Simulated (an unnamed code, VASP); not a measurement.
## Two plane-wave programs on HfTe2

```
Te Hf
1.0
     3.89266    0.00000    0.00000
    -1.94633    3.37114    0.00000
     0.00000    0.00000   58.88588
Te Hf
6 3
Cartesian
  1.9463 1.1237 19.1353
  0.0000 2.2474 22.7295
  1.9463 1.1237 25.7522
  0.0000 2.2474 29.3337
  1.9463 1.1237 32.3564
  0.0000 2.2474 35.9506
  0.0000 0.0000 20.9392
  0.0000 0.0000 27.5429
  0.0000 0.0000 34.1467
```

Alike in both runs: functional PBE; dispersion D3(BJ); k mesh 12 × 12 × 1; occupations gaussian, width 0.05 eV; no spin polarisation.

The unnamed code relaxed the structure, and its values are those at the end. VASP's run is a single point on that final structure, the one shown.

|  | VASP | unnamed code |
| --- | --- | --- |
| version | VASP 6.6.1 | unnamed code |
| potentials or method | VASP PAW PBE potentials, release 64 (Te, Hf_pv), cutoff 400 eV | plane-wave PAW, scalar-relativistic |
| valence electrons in the cell | 66 | 174 |

The unnamed code gave:

| Property | Result |
| --- | --- |
| rms of the force components (eV/Å) | 0.000 |

Question: Estimate VASP's values.

Answer: rms of the force components (eV/Å): 0.010.

VASP's potentials hold 66 valence electrons a cell and the unnamed code's 174, so a difference there can come from the potentials and not from the codes. The unnamed code's warnings: slab cell height set.

Spin-orbit coupling is off throughout.

Run times:

|  | unnamed code | VASP |
| --- | --- | --- |
| wall time | 5.6 min | not given |
| run on | 4 threads | 1 core |
| processor | Arm Neoverse V1 | Intel Xeon 8259CL |
| launch command | `dft run input.yaml --threads 4 --pin off --max-ram 14336MiB --backend cpu --events-out ev --progress --plain --runs-dir out` | `mpirun -np 1 vasp_std > vasp.out` |

Each time is that of a single run on a shared host, so it is rough. The unnamed code's time covers its whole relaxation, of 9 steps. The unnamed code was a development build.
